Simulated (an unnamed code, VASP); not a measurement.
# InSe2 in VASP and in the unnamed code

The input INCAR:

```
SYSTEM = InSe2
ALGO = Normal
EDIFF = 1E-6
ENCUT = 500
GGA = PS
GGA_COMPAT = .False.
ISIF = 2
ISMEAR = 0
LASPH = .True.
LCHARG = .True.
LELF = .True.
LREAL = .False.
LVHAR = .True.
LWAVE = .False.
NBANDS = 34
NELM = 120
PREC = Accurate
SIGMA = 0.15
```

KPOINTS

```
k-points
0
Gamma
  12 12 6
  0 0 0
```

The input POSCAR:

```
InSe2
1.0
    3.9643402121      0.0000000000      0.0000000000
    0.0000000000      3.9643402121      0.0000000000
    0.0000000000      0.0000000000      9.6600957339
In Se
2 4
Direct
    0.0000000000      0.5000000000      0.7051305474
    0.5000000000      0.0000000000      0.2948694526
    0.0000000000      0.5000000000      0.3669976431
    0.5000000000      0.0000000000      0.6330023569
    0.0000000000      0.0000000000      0.0000000000
    0.5000000000      0.5000000000      0.0000000000
```

Input for the unnamed code:

```yaml
crystal:
  lattice:
    - [3.9643402121, 0.0, 0.0]
    - [0.0, 3.9643402121, 0.0]
    - [0.0, 0.0, 9.6600957339]
  atoms:
    - { symbol: In, position: [0.0, 0.5, 0.7051305474] }
    - { symbol: In, position: [0.5, 0.0, 0.2948694526] }
    - { symbol: Se, position: [0.0, 0.5, 0.3669976431] }
    - { symbol: Se, position: [0.5, 0.0, 0.6330023569] }
    - { symbol: Se, position: [0.0, 0.0, 0.0] }
    - { symbol: Se, position: [0.5, 0.5, 0.0] }
basis:
  ecutwfc: 420
kpoints:
  mp_grid: { grid: [12, 12, 6] }
hamiltonian:
  xc: pbesol
  pseudopotentials: { kind: paw, paw: { folder: soft_1 } }
scf:
  occupations: { method: gaussian, width: 0.15 }
output:
  forces: true
  stress: true
  eigenvalues: true
```

Alike in both runs: task single point; functional PBEsol; k mesh 12 × 12 × 6; occupations gaussian, width 0.15 eV; no spin polarisation.

|  | VASP | unnamed code |
| --- | --- | --- |
| version | VASP 6.6.1 | unnamed code |
| potentials or method | VASP PAW PBE potentials, release 64 (In_d, Se) | scalar-relativistic, plane waves, PAW |
| plane-wave cutoff (eV) | 500 | 420 |
| valence electrons in the cell | 50 | 90 |

|  | VASP | unnamed code | unnamed code less VASP |
| --- | --- | --- | --- |
| gap on the k mesh at the Fermi level (eV) | none | none | - |
| pressure (GPa) | -5.4 | -5.5 | -0.05 |
| traceless stress, the component that is largest in VASP (GPa) | 2.66 | 2.69 | +0.033 |
| rms of the force components (eV/Å) | 0.083 | 0.083 | +0.0001 |

VASP's potentials were made for PBE, not for PBEsol, and the unnamed code warns of the same on its side. Atom by atom the forces differ by 0.000 eV/Å (rms over components). A gap of «none» marks a metal or a gap that the smearing closes. VASP's potentials hold 50 valence electrons a cell and the unnamed code's 90, so a difference there can come from the potentials and not from the codes.

Run times:

- unnamed code: 41 s of wall time on 4 threads of an Arm Neoverse N1, started by `dft run input.yaml --threads 4 --pin off --max-ram 8192MiB --backend cpu --events-out ev --progress --plain --runs-dir out`.

Each time is that of a single run on a shared host, so it is rough. A time includes anything else that the run computed. The unnamed code was a development build.
